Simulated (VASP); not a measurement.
Rb4BaSe3:

```
CELL_PARAMETERS angstrom
4.80261 0.00000 0.00000
-2.40130 4.15918 0.00000
0.00000 0.00000 13.12631
ATOMIC_POSITIONS crystal
Rb 0.00000 0.00000 0.12682
Rb 0.00000 0.00000 0.62590
Rb 0.00000 0.00000 0.37410
Rb 0.00000 0.00000 0.87318
Ba 0.66667 0.33333 0.00000
Se 0.66667 0.33333 0.50000
Se 0.33333 0.66667 0.24335
Se 0.33333 0.66667 0.75665
```

The cell was generated, and may not be a known phase.

| Item | Value |
| --- | --- |
| Program | VASP 6.6.1 |
| Task | relaxation of cell and atoms |
| Functional | PBE |
| Potentials or basis | VASP PAW PBE potentials, release 64 (Rb_sv, Ba_sv, Se) |
| Cutoff | 500 eV |
| k mesh | 3 × 3 × 1 |
| Occupations | gaussian, width 0.15 eV |
| Spin | no spin polarisation |

At the start: pressure 6.0 GPa; volume 32.77 Å³/atom.

**Question.** Where does the relaxation end?

**Answer.** Over 25 steps the energy falls by 937.7 meV/atom and the volume is 50.37 Å³/atom (+53.7 %); space group P-6m2 (No. 187, to 0.1 Å) before and after.

The path:
| step | energy change (eV) | largest force (eV/Å) | pressure (GPa) | volume (Å³) |
| --- | --- | --- | --- | --- |
| 1 | 0.0000 | 1.7370 | 6.02 | 262.20 |
| 2 | -1.5242 | 1.4892 | 1.53 | 311.74 |
| 3 | -1.9615 | 1.3646 | -0.10 | 350.91 |
| 4 | -1.9102 | 1.1580 | -1.58 | 438.79 |
| 5 | -2.0779 | 1.2741 | -0.89 | 384.70 |
| 6 | -2.5066 | 1.1678 | -0.74 | 382.15 |
| 7 | -3.3384 | 0.9082 | 0.08 | 374.43 |
| 8 | -4.1481 | 1.7773 | 2.29 | 356.82 |
| 9 | -4.4544 | 2.7877 | 3.21 | 314.40 |
| 10 | -5.5928 | 2.0236 | 1.89 | 346.99 |
| 11 | -6.3126 | 1.5956 | 1.40 | 331.27 |
| 12 | -6.3752 | 1.4778 | 1.40 | 335.66 |
| 13 | -6.7317 | 1.2260 | 0.12 | 354.41 |
| 14 | -6.7319 | 1.2353 | 0.10 | 354.87 |
| 15 | -7.0082 | 0.8807 | 0.22 | 357.07 |
| 16 | -7.2462 | 0.3473 | 0.60 | 361.19 |
| 17 | -7.2502 | 0.2803 | 0.68 | 361.78 |
| 18 | -7.3248 | 0.3054 | -0.09 | 380.69 |
| 19 | -7.3314 | 0.3184 | -0.35 | 388.47 |
| 20 | -7.3846 | 0.2383 | -0.23 | 388.54 |
| 21 | -7.4491 | 0.2712 | 0.12 | 388.48 |
| 22 | -7.4527 | 0.2810 | 0.23 | 388.39 |
| 23 | -7.4891 | 0.1449 | 0.02 | 398.31 |
| 24 | -7.4954 | 0.1679 | -0.08 | 404.43 |
| 25 | -7.5018 | 0.0791 | 0.10 | 402.98 |

Final structure:
```xyz
8
Lattice="4.9543 0.0000 0.0000 -2.4772 4.2906 0.0000 0.0000 0.0000 18.9577" Properties=species:S:1:pos:R:3 pbc="T T T"
Rb   -2.4772    4.2906    3.4918
Rb   -2.4772    4.2906   11.2135
Rb    0.0000    0.0000    7.7442
Rb   -2.4772    4.2906   15.4659
Ba    2.4772    1.4302    0.0000
Se    2.4772    1.4302    9.4788
Se    0.0000    2.8604    1.9120
Se    0.0000    2.8604   17.0457
```

Caveat: the k points lie up to 0.49 Å⁻¹ apart in the final cell; the volume moved by over 15 % at a fixed basis, so the end points are rough; the relaxation stopped at a loose force limit of 0.08 eV/Å, so its end isn't a converged minimum.

The PBE cell relaxation behind this (8 atoms in its input) took 22 min (wall time) on one MPI rank of Intel Xeon (Emerald Rapids). The command was `mpirun -np 1 vasp_std > vasp.out`. The host was shared with other jobs.
